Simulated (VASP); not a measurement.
Runs of VASP 6.6.1 on RaS. The structure is that of space group P6_3/mmc (No. 194), or close to it. The cells are those of the table. 

```tsv
task	cell	k mesh	cutoff (eV)	gap on the mesh (eV)	pressure (GPa)
single point	a = 5.205, b = 5.205, c = 15.606 Å, angles 90.0, 90.0, 120.0°, 4 atoms	6 × 6 × 2	520	1.72	0.0
single point	a = 5.416, b = 5.416, c = 14.409 Å, angles 90.0, 90.0, 120.0°, 4 atoms	4 × 4 × 2	520	(a)	-1.4
relaxation of shape and atoms at fixed volume	relaxed from a = 5.205, b = 5.205, c = 15.606 Å, angles 90.0, 90.0, 120.0°, 4 atoms	6 × 6 × 2	600	1.72	-0.1
single point	a = 5.216, b = 5.216, c = 14.922 Å, angles 90.0, 90.0, 120.0°, 4 atoms	6 × 6 × 2	520	1.69	0.0
```

Alike in all rows: level PBEsol; potentials or basis VASP PAW PBE potentials, release 64 (Ra_sv, S); no spin polarisation; smearing gaussian 0.05 eV.

Question: Estimate the missing entries.

Answer: (a) 1.88.

Caveats: the PAW data sets were made with another functional, which shifts forces and pressure a little; spin-orbit coupling is left out, which moves the levels of the heavy elements; the relaxation moved the vacuum too, so the length across it says nothing of the material (at least some runs).

A k mesh can miss the band edges, and the runs leave out spin-orbit coupling on Ra.

Wall times with 4 atoms in the input: PBEsol single point (3 runs), 70 s to 2.1 min each; PBEsol cell relaxation, 3.9 min. They ran on one MPI rank of AMD EPYC 9R45 (Zen 5). Launch command: `mpirun -np 1 vasp_std > vasp.out`. The times give a sense of scale, and aren't a controlled comparison. The hosts were shared, so the times are rough.
